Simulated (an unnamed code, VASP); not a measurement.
## Li2TiO2: VASP beside the unnamed code

```
CELL_PARAMETERS angstrom
-1.77456 1.77456 4.12243
1.77456 -1.77456 4.12243
1.77456 1.77456 -4.12243
ATOMIC_POSITIONS crystal
Li 0.75000 0.25000 0.50000
Li 0.25000 0.75000 0.50000
Ti 0.00000 0.00000 0.00000
O 0.39000 0.39000 0.00000
O 0.61000 0.61000 0.00000
```

Change from the starting cell: species swapped into the EuSi2Au2 type (I4/mmm, No. 139).

Alike in both runs: task relaxation of cell and atoms; functional PBE; k mesh 6 × 6 × 6; occupations gaussian, width 0.1 eV; collinear spin.

|  | VASP | unnamed code |
| --- | --- | --- |
| version | VASP 6.6.1 | unnamed code |
| potentials or method | VASP PAW PBE potentials, release 64 (Li_sv, Ti_sv, O), cutoff 600 eV | scalar-relativistic, plane waves, PAW |
| valence electrons in the cell | 30 | 30 |

```csv
,VASP,unnamed code,unnamed code less VASP
"gap on the k mesh at the Fermi level, each at its own relaxed structure (eV)",none,none,-
net moment per atom (μB),0.00,0.09,+0.095
size of the moment on the site where the two differ most (μB),0.00,0.31,+0.303
relaxed volume (Å³/atom),8.10,8.14,+0.038
relaxed length of the cell vector where the two differ most in proportion (Å),5.347,5.365,+0.0184
```

Site moments also hang on the region over which each program counts them. A gap of «none» marks a metal or a gap that the smearing closes.

The k mesh is coarse, so the values compare programs but aren't converged. Noted on VASP's run: the cutoff is under 1.25 times that of the potentials, so the pressure is a little rough; the volume moved by over 15 %.

Run times:

- unnamed code: 47 s of wall time on 1 thread of an Intel Xeon Platinum 8488C (Sapphire Rapids), started by `dft run input.yaml --threads 1 --pin off --max-ram 2560MiB --backend cpu --events-out ev --progress --plain --runs-dir out`.

Each time is that of a single run on a shared host, so it is rough. The unnamed code's time covers its whole relaxation, of 12 steps. The unnamed code was a development build. These times show the scale of the cost.
